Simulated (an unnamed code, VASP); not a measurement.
**TeO in VASP and in the unnamed code**

```
Te O
1.0
     2.94548   -2.15240    0.00000
     2.94548    2.15240    0.00000
    -1.06913    0.00000    6.36157
Te O
2 2
Direct
  0.00000 0.50000 0.00000
  0.50000 0.00000 0.50000
  0.58160 0.41840 0.25000
  0.41840 0.58160 0.75000
```

Alike in both runs: task single point; functional PBE; k mesh 6 × 6 × 4; occupations gaussian, width 0.1 eV; no spin polarisation.

|  | VASP | unnamed code |
| --- | --- | --- |
| version | VASP 6.6.1 | unnamed code |
| potentials or method | VASP PAW PBE potentials, release 64 (Te, O), cutoff 600 eV | scalar-relativistic, plane waves, PAW |
| valence electrons in the cell | 24 | 44 |

The unnamed code gave:

```
gap on the k mesh at the Fermi level (eV)                     : none
pressure (GPa)                                                : -9.7
traceless stress, the component that is largest in VASP (GPa) : 4.08
rms of the force components (eV/Å)                            : 0.401
```

Problem. What did VASP give for the same quantities?

Solution. gap on the k mesh at the Fermi level (eV): none; pressure (GPa): -10.0; traceless stress, the component that is largest in VASP (GPa): 4.17; rms of the force components (eV/Å): 0.405.

Atom by atom the forces differ by 0.003 eV/Å (rms over components). A gap of «none» marks a metal or a gap that the smearing closes. The functional is the same, so the differences come from potentials, cutoffs and numerics. VASP's potentials hold 24 valence electrons a cell and the unnamed code's 44, so a difference there can come from the potentials and not from the codes.

Neither program's run includes spin-orbit coupling.

Run times:

- unnamed code: 5.6 s of wall time on 1 thread of an Arm Neoverse V1, started by `dft run input.yaml --threads 1 --pin off --max-ram 2560MiB --backend cpu --events-out ev --progress --plain --runs-dir out`.

Each time is that of a single run on a shared host, so it is rough. A time includes anything else that the run computed. The unnamed code was a development build.
